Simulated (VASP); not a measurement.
# Te2As2W (an interface model) in VASP: single point with PBEsol+D4

Aim: the single point of Te2As2W (an interface model) with PBEsol+D4.

Program: VASP 6.6.1. These are calculated values, not measurements. Logs are shortened: lines on timing, memory, paths and dates and some standing lists are left out, and cuts for length are marked.

### Step 1. The cell of the first run

The cell holds layers of an interface, 5 atoms: a = 3.496 Å, b = 3.496 Å, c = 23.240 Å, α = 90.00°, β = 90.00°, γ = 120.00°.

### Step 2. Single point, PBEsol+D4

INCAR reads:

```
SYSTEM = Te2As2W
ALGO = Normal
DIPOL = 0.5 0.5 0.499
EDIFF = 1E-6
ENCUT = 400
GGA = PS
GGA_COMPAT = .FALSE.
IDIPOL = 3
ISIF = 2
ISMEAR = 0
IVDW = 13
LASPH = .TRUE.
LCHARG = .FALSE.
LDIPOL = .TRUE.
LREAL = .FALSE.
LWAVE = .FALSE.
NBANDS = 26
NELM = 120
NELMDL = -8
PREC = Accurate
SIGMA = 0.04
```

KPOINTS reads:

```
k-points
0
G
  12 12 1
  0 0 0
```

POSCAR reads:

```
Te2As2W
1.0
    3.4956906499      0.0000000000      0.0000000000
   -1.7478453250      3.0273569066      0.0000000000
    0.0000000000      0.0000000000     23.2400000000
Te W As
2 1 2
Direct
    0.6666666667      0.3333333333      0.3272647752
    0.6666666667      0.3333333333      0.4829332357
    0.3333333333      0.6666666667      0.4049176281
    0.3333333333      0.6666666667      0.6109234012
    0.6666666667      0.3333333333      0.6713792041
```

Potentials or basis: VASP PAW PBE potentials, release 64 (Te, W_sv, As).

Launch:

```bash
$ cat potpaw_PBE.64/Te/POTCAR potpaw_PBE.64/W_sv/POTCAR potpaw_PBE.64/As/POTCAR > POTCAR
$ mpirun -np 1 vasp_std > vasp.out
```

OUTCAR:

```text
SYSTEM = Te2As2W
   EDIFF = 1E-6
   ENCUT = 400
   GGA = PS
   ISIF = 2
   ISMEAR = 0
   IVDW = 13
   LASPH = .TRUE.
   LREAL = .FALSE.
   NELM = 120
   NELMDL = -8
   PREC = Accurate

 ion  position               nearest neighbor table
   1  0.667  0.333  0.327-   3 2.71   3 2.71   3 2.71   2 3.62
   2  0.667  0.333  0.483-   3 2.71   3 2.71   3 2.71   1 3.62
   3  0.333  0.667  0.405-   1 2.71   1 2.71   1 2.71   2 2.71   2 2.71   2 2.71
   4  0.333  0.667  0.611-   5 2.46   5 2.46   5 2.46
   5  0.667  0.333  0.671-   4 2.46   4 2.46   4 2.46

  LATTYP: Found a hexagonal cell.
 ALAT       =     3.4956906499
 C/A-ratio  =     6.6481855311

  Lattice vectors:

 A1 = (   3.4956906499,   0.0000000000,   0.0000000000)
 A2 = (  -1.7478453250,   3.0273569066,   0.0000000000)
 A3 = (   0.0000000000,   0.0000000000,  23.2400000000)

Analysis of symmetry for initial positions (statically):
=====================================================================
 Subroutine PRICEL returns:
 Original cell was already a primitive cell.

 Routine SETGRP: Setting up the symmetry group for a
 hexagonal supercell.

 Subroutine GETGRP returns: Found  6 space group operations
 (whereof  6 operations were pure point group operations)
 out of a pool of 24 trial point group operations.

The static configuration has the point symmetry C_3v.

Analysis of symmetry for dynamics (positions and initial velocities):
=====================================================================
 Subroutine PRICEL returns:
 Original cell was already a primitive cell.

 Routine SETGRP: Setting up the symmetry group for a
 hexagonal supercell.

 Subroutine GETGRP returns: Found  6 space group operations
 (whereof  6 operations were pure point group operations)
 out of a pool of 24 trial point group operations.

The dynamic configuration has the point symmetry C_3v.

 Subroutine INISYM returns: Found  6 space group operations
 (whereof  6 operations are pure point group operations),
 and found     1 'primitive' translations

----------------------------------------------------------------------------------------

                                     Primitive cell

  volume of cell :     245.9420

  direct lattice vectors                    reciprocal lattice vectors
     3.495690650  0.000000000  0.000000000     0.286066503  0.165160573  0.000000000
    -1.747845325  3.027356907  0.000000000     0.000000000  0.330321145  0.000000000
     0.000000000  0.000000000 23.240000000     0.000000000  0.000000000  0.043029260

  length of vectors
     3.495690650  3.495690650 23.240000000     0.330321145  0.330321145  0.043029260

  position of ions in fractional coordinates (direct lattice)
     0.666666667  0.333333333  0.327264775
     0.666666667  0.333333333  0.482933236
     0.333333333  0.666666667  0.404917628
     0.333333333  0.666666667  0.610923401
     0.666666667  0.333333333  0.671379204

  ion indices of the primitive-cell ions
   primitive index   ion index
                 1           1
                 2           2
                 3           3
                 4           4
                 5           5

----------------------------------------------------------------------------------------

 KPOINTS: k-points

Automatic generation of k-mesh.
 Grid dimensions read from file:
 generate k-points for:   12   12    1

 Generating k-lattice:

  Cartesian coordinates                     Fractional coordinates (reciprocal lattice)
     0.023838875  0.013763381  0.000000000     0.083333333  0.000000000  0.000000000
     0.000000000  0.027526762  0.000000000     0.000000000  0.083333333  0.000000000
     0.000000000  0.000000000  0.043029260     0.000000000  0.000000000  1.000000000

  Length of vectors
     0.027526762  0.027526762  0.043029260

  Shift w.r.t. Gamma in fractional coordinates (k-lattice)
     0.000000000  0.000000000  0.000000000

 Subroutine IBZKPT returns following result:
 ===========================================

 Found     19 irreducible k-points:

 Following reciprocal coordinates:
            Coordinates               Weight
  0.000000  0.000000  0.000000      1.000000
  0.083333 -0.000000  0.000000      6.000000
  0.166667 -0.000000  0.000000      6.000000
  0.250000 -0.000000  0.000000      6.000000
  0.333333 -0.000000  0.000000      6.000000
  0.416667  0.000000  0.000000      6.000000
[... 11 lines left out ...]
  0.333333  0.250000  0.000000     12.000000
  0.333333  0.333333  0.000000      2.000000
   k-points           NKPTS =     19   k-points in BZ     NKDIM =     19   number of bands    NBANDS=     26
   number of dos      NEDOS =    301   number of ions     NIONS =      5
   total plane-waves  NPLWV =  92160
   dimension x,y,z NGX =    24 NGY =   24 NGZ =  160
   dimension x,y,z NGXF=    48 NGYF=   48 NGZF=  320
   ions per type =               2   1   2
   NGX,Y,Z   is equivalent  to a cutoff of  11.41, 11.41, 11.45 a.u.
   NGXF,Y,Z  is equivalent  to a cutoff of  22.83, 22.83, 22.89 a.u.
 SYSTEM =  Te2As2W
   PREC   = accura    normal or accurate (medium, high low for compatibility)
   ISTART =      0    job   : 0-new  1-cont  2-samecut
   ICHARG =      2    charge: 1-file 2-atom 10-const
   ISPIN  =      1    spin polarized calculation?
   LNONCOLLINEAR =      F non collinear calculations
   LSORBIT =      F    spin-orbit coupling
   LASPH  =      T    aspherical Exc in radial PAW
   ENCUT  =  400.0 eV  29.40 Ry    5.42 a.u.   5.70  5.70 37.90*2*pi/ulx,y,z
   NELM   =    120;   NELMIN=  2; NELMDL= -8     # of ELM steps
   EDIFF  = 0.1E-05   stopping-criterion for ELM
   LREAL  =      F    real-space projection
   EDIFFG = 0.1E-04   stopping-criterion for IOM
   NSW    =      0    number of steps for IOM
   IBRION =     -1    ionic relax: 0-MD 1-quasi-New 2-CG
   NFREE  =      0    steps in history (QN), initial steepest desc. (CG)
   ISIF   =      2    stress and relaxation
   ISYM   =      2    0-nonsym 1-usesym 2-fastsym
   POTIM  = 0.5000    time-step for ionic-motion
   TEBEG  =    0.0;   TEEND  =   0.0 temperature during run
   PSTRESS=    0.0 pullay stress
   NELECT =      36.0000    total number of electrons
   NUPDOWN=      -1.0000    fix difference up-down
   EMIN   =  10.00;   EMAX   =-10.00  energy-range for DOS
   EFERMI =   0.00;   METHOD = LEGACY
   ISMEAR =     0;   SIGMA  =   0.04  broadening in eV -4-tet -1-fermi 0-gaus
   EFERMI_NEDOS =   21; number of points for ismear=-14 and -15
   IALGO  =     38    algorithm
   IMIX   =      4    mixing-type and parameters
     AMIX     =   0.40;   BMIX     =  1.00
     AMIX_MAG =   1.60;   BMIX_MAG =  1.00
  volume/ion in A,a.u.               =      49.19       331.94
  Fermi-wavevector in a.u.,A,eV,Ry     =   0.862776  1.630410 10.127939  0.744383
  Thomas-Fermi vector in A             =   1.980628
   LORBIT       =      0    0 simple, 1 ext, 2 COOP (PROOUT), +10 PAW based schemes
   GGA     = PS    functional components
   LHFCALC =     F    Hartree Fock is set to
   AEXX    =    0.0000 exact exchange contribution
   IVDW    =    13    specifies the selected vdW correction
   LEPSILON=     F    determine dielectric tensor
   LRPA    =     F    only Hartree local field effects (RPA)
 non-spin polarized calculation
 Gauss-broadening in eV      SIGMA  =   0.04
  energy-cutoff  :      400.00
  volume of cell :      245.94
 maximum number of plane-waves:      4488
 NGX is ok and might be reduce to    24
   NGX = 11   NGY = 11   NGZ = 75

 dipolmoment           0.000000      0.000000     -0.000347 electrons x Angstroem

 number of electron      35.9999999 magnetization

 dipolmoment           0.000000      0.000000      0.013117 electrons x Angstroem

 Free energy of the ion-electron system (eV)
  ---------------------------------------------------
  ext. energy  EPLUGINS =         0.00000000
  ---------------------------------------------------
  free energy    TOTEN  =       -31.10217218 eV

  energy without entropy =      -31.10217218  energy(sigma->0) =      -31.10217218

 E-fermi :   0.9945     XC(G=0):  -5.4775

 val. band max:        0.8203527905   @ k =   0.0833  -0.0000   0.0000
 cond. band min:       1.6928530139   @ k =   0.3333   0.3333   0.0000
 fundamental gap:      0.8725002233
 Fermi energy:         0.9945395172

 k-point     1 :       0.0000    0.0000    0.0000
  band No.  band energies     occupation
      1     -73.1688      2.00000
      2     -37.4116      2.00000
      3     -37.3393      2.00000
      4     -37.3393      2.00000
      5     -13.7797      2.00000
      6     -12.6004      2.00000
[... 18 lines left out ...]
     25       4.2179      0.00000
     26       4.9209      0.00000

 k-point     2 :       0.0833   -0.0000    0.0000
  band No.  band energies     occupation
      1     -73.1685      2.00000
      2     -37.4099      2.00000
      3     -37.3474      2.00000
      4     -37.3412      2.00000
      5     -13.6787      2.00000
      6     -12.4934      2.00000
[... 18 lines left out ...]
     25       4.2658      0.00000
     26       5.0884      0.00000

 k-point     3 :       0.1667   -0.0000    0.0000
  band No.  band energies     occupation
      1     -73.1678      2.00000
      2     -37.4054      2.00000
      3     -37.3694      2.00000
      4     -37.3464      2.00000
      5     -13.3785      2.00000
      6     -12.1816      2.00000
[... 18 lines left out ...]
     25       4.9440      0.00000
     26       5.4317      0.00000

 k-point     4 :       0.2500   -0.0000    0.0000
  band No.  band energies     occupation
      1     -73.1667      2.00000
      2     -37.3994      2.00000
      3     -37.3992      2.00000
      4     -37.3536      2.00000
      5     -12.8885      2.00000
      6     -11.6959      2.00000
[... 18 lines left out ...]
     25       5.0324      0.00000
     26       5.8923      0.00000

 k-point     5 :       0.3333   -0.0000    0.0000
  band No.  band energies     occupation
      1     -73.1657      2.00000
      2     -37.4290      2.00000
      3     -37.3930      2.00000
      4     -37.3607      2.00000
      5     -12.2348      2.00000
      6     -11.1037      2.00000
[... 18 lines left out ...]
     25       5.1511      0.00000
     26       5.5540      0.00000

 k-point     6 :       0.4167    0.0000    0.0000
  band No.  band energies     occupation
      1     -73.1649      2.00000
      2     -37.4507      2.00000
      3     -37.3885      2.00000
      4     -37.3659      2.00000
      5     -11.5020      2.00000
      6     -10.5501      2.00000
[... 282 lines left out ...]
 k-point    16 :       0.4167    0.1667    0.0000
  band No.  band energies     occupation
      1     -73.1644      2.00000
      2     -37.4489      2.00000
      3     -37.3862      2.00000
      4     -37.3854      2.00000
      5     -10.7592      2.00000
      6     -10.1436      2.00000
[... 18 lines left out ...]
     25       4.6354      0.00000
     26       5.5249      0.00000

 k-point    17 :       0.2500    0.2500    0.0000
  band No.  band energies     occupation
      1     -73.1646      2.00000
      2     -37.4366      2.00000
      3     -37.3900      2.00000
      4     -37.3868      2.00000
      5     -11.2606      2.00000
      6     -10.3826      2.00000
[... 18 lines left out ...]
     25       5.1682      0.00000
     26       6.1166      0.00000

 k-point    18 :       0.3333    0.2500    0.0000
  band No.  band energies     occupation
      1     -73.1643      2.00000
      2     -37.4382      2.00000
      3     -37.4019      2.00000
      4     -37.3845      2.00000
      5     -10.5498      2.00000
      6     -10.0507      2.00000
[... 18 lines left out ...]
     25       5.4630      0.00000
     26       5.7633      0.00000

 k-point    19 :       0.3333    0.3333    0.0000
  band No.  band energies     occupation
      1     -73.1641      2.00000
      2     -37.4294      2.00000
      3     -37.4157      2.00000
      4     -37.3837      2.00000
      5      -9.9675      2.00000
      6      -9.8729      2.00000
[... 18 lines left out ...]
     25       5.7004      0.00000
     26       5.7181      0.00000

------------------------ aborting loop because EDIFF is reached ----------------------------------------

 vacuum level on the upper side and lower side of the slab       (xc-potential included)        -0.054        -0.227

  DFT-D4 for vdW energy calculation

  Edisp (eV):   -1.21067

  FORCE on cell =-STRESS in cart. coord.  units (eV):
  Direction    XX          YY          ZZ          XY          YZ          ZX
  --------------------------------------------------------------------------------------
  -------------------------------------------------------------------------------------
  Total      -0.05595    -0.05595     0.28364     0.00000     0.00000     0.00000
  in kB      -0.36446    -0.36446     1.84778     0.00000     0.00000     0.00000
  external pressure =        0.37 kB  Pullay stress =        0.00 kB

 VOLUME and BASIS-vectors are now :
 -----------------------------------------------------------------------------
  energy-cutoff  :      400.00
  volume of cell :      245.94
      direct lattice vectors                 reciprocal lattice vectors
     3.495690650  0.000000000  0.000000000     0.286066503  0.165160573  0.000000000
    -1.747845325  3.027356907  0.000000000     0.000000000  0.330321145  0.000000000
     0.000000000  0.000000000 23.240000000     0.000000000  0.000000000  0.043029260

 POSITION                                       TOTAL-FORCE (eV/Angst)
 -----------------------------------------------------------------------------------
      1.74785      1.00912      7.60563         0.000000      0.000000     -0.037002
      1.74785      1.00912     11.22337        -0.000000     -0.000000      0.038844
     -0.00000      2.01824      9.41029        -0.000000     -0.000000     -0.003420
     -0.00000      2.01824     14.19786        -0.000000     -0.000000     -0.122703
      1.74785      1.00912     15.60285        -0.000000     -0.000000      0.124282
 -----------------------------------------------------------------------------------
    total drift:                                0.000000     -0.000000     -0.000235

  FREE ENERGIE OF THE ION-ELECTRON SYSTEM (eV)
  ---------------------------------------------------
  free  energy   TOTEN  =       -32.3128433629 eV

  energy  without entropy=      -32.3128433629  energy(sigma->0) =      -32.31284336

 vacuum level on the upper side and lower side of the slab         5.571         5.421
```

It took 2.4 min on 1 thread of Intel Xeon 8481C, shared host; peak memory 0.33 GiB.

Results:

```yaml
Free_energy: -32.3128 eV
Largest_force: 0.124 eV/Å
Band_gap_on_the_k_mesh: 0.87 eV (least direct gap 1.12 eV)
Dispersion_energy_per_atom: -0.242 eV
```

Forces on the atoms (eV/Å):
```
Te   0.000  0.000 -0.037
Te   0.000  0.000  0.039
W    0.000  0.000 -0.003
As   0.000  0.000 -0.123
As   0.000  0.000  0.124
```

Caveat: the PAW data sets were made with another functional, which shifts forces and pressure a little; spin-orbit coupling is left out, which moves the levels of the heavy elements.
